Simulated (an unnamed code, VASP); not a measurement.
One calculation of InSbSeS2, two programs

INCAR

```
PREC     = Accurate       # precision mode
ENCUT    = 500            # plane-wave cutoff, eV
EDIFF    = 1E-7           # SCF threshold, eV
ISMEAR   = 0              # smearing method
SIGMA    = 0.01           # smearing width, eV
LREAL    = False          # projectors in reciprocal space
LASPH    = True           # aspherical terms in the spheres
NELM     = 120            # most SCF steps
ALGO     = Normal         # electronic algorithm
ISIF     = 3              # what is computed and relaxed
LWAVE    = False          # write WAVECAR
LCHARG   = False          # write CHGCAR
GGA      = PE             # functional
IBRION   = 2              # ionic algorithm
NSW      = 80             # ionic steps
EDIFFG   = -0.001         # ionic threshold
GGA_COMPAT= False        
NELMIN   = 4
```

The input KPOINTS:

```
Automatic mesh
0
Gamma
  12 12 4
```

Contents of POSCAR:

```
InSbSeS2
1.0
    3.8720907285      0.0000000000      0.0000000000
   -1.9360453642      3.3533289366      0.0000000000
    0.0000000000      0.0000000000     10.1883017750
In Sb Se S
1 1 1 2
Direct
    0.3333333333      0.6666666667      0.9881224252
    0.6666666667      0.3333333333      0.6234372962
    0.0000000000      0.0000000000      0.4586353716
    0.6666666667      0.3333333333      0.1108106621
    0.0000000000      0.0000000000      0.8189942549
```

Input for the unnamed code:

```yaml
crystal:
  lattice:
    - [3.8720907285, 0.0, 0.0]
    - [-1.9360453642, 3.3533289366, 0.0]
    - [0.0, 0.0, 10.188301775]
  atoms:
    - { symbol: In, position: [0.3333333333, 0.6666666667, 0.9881224252] }
    - { symbol: Sb, position: [0.6666666667, 0.3333333333, 0.6234372962] }
    - { symbol: Se, position: [0.0, 0.0, 0.4586353716] }
    - { symbol: S, position: [0.6666666667, 0.3333333333, 0.1108106621] }
    - { symbol: S, position: [0.0, 0.0, 0.8189942549] }
basis:
  ecutwfc: 420
kpoints:
  mp_grid: { grid: [12, 12, 4] }
hamiltonian:
  xc: pbe
scf:
  occupations: { method: fixed }
output:
  forces: true
  stress: true
  eigenvalues: true
relax:
  adjacent_minimum: "off"
  f_tol: 0.001
  max_steps: 60
  cell: { stress_tol: 0.01 }
```

Alike in both runs: task relaxation of cell and atoms; functional PBE; k mesh 12 × 12 × 4; no spin polarisation.

|  | VASP | unnamed code |
| --- | --- | --- |
| version | VASP 6.6.1 | unnamed code |
| potentials or method | VASP PAW PBE potentials, release 64 (In_d, Sb, Se, S), cutoff 500 eV | scalar-relativistic, plane waves, PAW |
| occupations | gaussian, width 0.01 eV | fixed |
| valence electrons in the cell | 36 | 56 |

```csv
,VASP,unnamed code,unnamed code less VASP
"gap on the k mesh at the Fermi level, each at its own relaxed structure (eV)",0.42,0.43,+0.013
relaxed volume (Å³/atom),26.42,26.46,+0.044
relaxed cell length with the largest relative difference (Å),10.182,10.189,+0.0070
```

VASP's potentials hold 36 valence electrons a cell and the unnamed code's 56, so a difference there can come from the potentials and not from the codes.

Spin-orbit coupling is off throughout.

Run times:

|  | unnamed code | VASP |
| --- | --- | --- |
| wall time | 115 s | not given |
| run on | 1 thread | 1 core |
| processor | Arm Neoverse V2 | Intel Xeon 8259CL |
| launch command | `dft run input.yaml --threads 1 --pin off --max-ram 2560MiB --backend cpu --events-out ev --progress --plain --runs-dir out` | `mpirun -np 1 vasp_std > vasp.out` |

Each time is that of a single run on a shared host, so it is rough. The unnamed code's time covers its whole relaxation, of 4 steps. The unnamed code was a development build.
